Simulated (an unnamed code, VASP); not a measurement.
Two plane-wave programs on ZnSnN2

```
CELL_PARAMETERS angstrom
1.60655 0.95393 5.14982
-1.56083 0.87475 5.14982
-0.04572 -1.82868 5.14982
ATOMIC_POSITIONS crystal
Zn 0.00000 0.00000 0.00000
Sn 0.50000 0.50000 0.50000
N 0.23925 0.25345 0.24669
N 0.76075 0.74655 0.75331
```

Change from the starting cell: shear_xy strain +5.0%.

Alike in both runs: task single point; functional PBE; k mesh 10 × 10 × 10; occupations fermi-dirac, width 0.02 eV; no spin polarisation.

|  | VASP | unnamed code |
| --- | --- | --- |
| version | VASP 6.6.1 | unnamed code |
| potentials or method | VASP PAW PBE potentials, release 64 (Zn, Sn_d, N) | plane waves, PAW |
| plane-wave cutoff (eV) | 520 | 420 |
| valence electrons in the cell | 36 | 36 |

|  | VASP | unnamed code | unnamed code less VASP |
| --- | --- | --- | --- |
| pressure (GPa) | 7.3 | 6.8 | -0.44 |
| traceless stress, the component that is largest in VASP (GPa) | -6.31 | -6.29 | +0.020 |
| rms of the force components (eV/Å) | 0.078 | 0.079 | +0.0016 |

Atom by atom the forces differ by 0.002 eV/Å (rms over components).

Cost of the runs:

|  | VASP | unnamed code |
| --- | --- | --- |
| wall time | not given | 37 s |
| run on | 1 core | 2 threads |
| processor | Intel Xeon Platinum 8488C (Sapphire Rapids) | not recorded |
| launch command | `mpirun -np 1 vasp_std > vasp.out` | `dft run input.yaml --threads 2 --pin off --max-ram 2211MiB --backend cpu --events-out ev --progress --plain --runs-dir out` |

Each run was timed once on a host shared with other jobs, which can slow it. A run may also have computed things that aren't shown. The unnamed code was a development build. These times show the scale of the cost.
